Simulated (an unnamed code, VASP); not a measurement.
Two plane-wave programs on As

```
As
1.0
     1.86796   -5.41362    0.00000
     1.86796    5.41362    0.00000
     0.00000    0.00000    4.29820
As
4
Direct
  0.11266 0.88734 0.05561
  0.88734 0.11266 0.94439
  0.38734 0.61266 0.55561
  0.61266 0.38734 0.44439
```

Alike in both runs: functional PBE; dispersion D3(BJ); k mesh 12 × 12 × 10; occupations gaussian, width 0.1 eV; no spin polarisation.

The unnamed code relaxed the structure, and its values are those at the end. VASP's run is a single point on that final structure, the one shown.

|  | VASP | unnamed code |
| --- | --- | --- |
| version | VASP 6.6.1 | unnamed code |
| potentials or method | VASP PAW PBE potentials, release 64 (As) | scalar-relativistic, plane waves, PAW |
| plane-wave cutoff (eV) | 520 | 420 |
| valence electrons in the cell | 20 | 60 |

The unnamed code gave:

* gap on the k mesh at the Fermi level (eV): none
* pressure (GPa): 0.0
* rms of the force components (eV/Å): 0.000

Task: What did VASP give for the same quantities?

Result: gap on the k mesh at the Fermi level (eV): none; pressure (GPa): 0.3; rms of the force components (eV/Å): 0.035.

A gap of «none» marks a metal or a gap that the smearing closes. VASP's potentials hold 20 valence electrons a cell and the unnamed code's 60, so a difference there can come from the potentials and not from the codes.
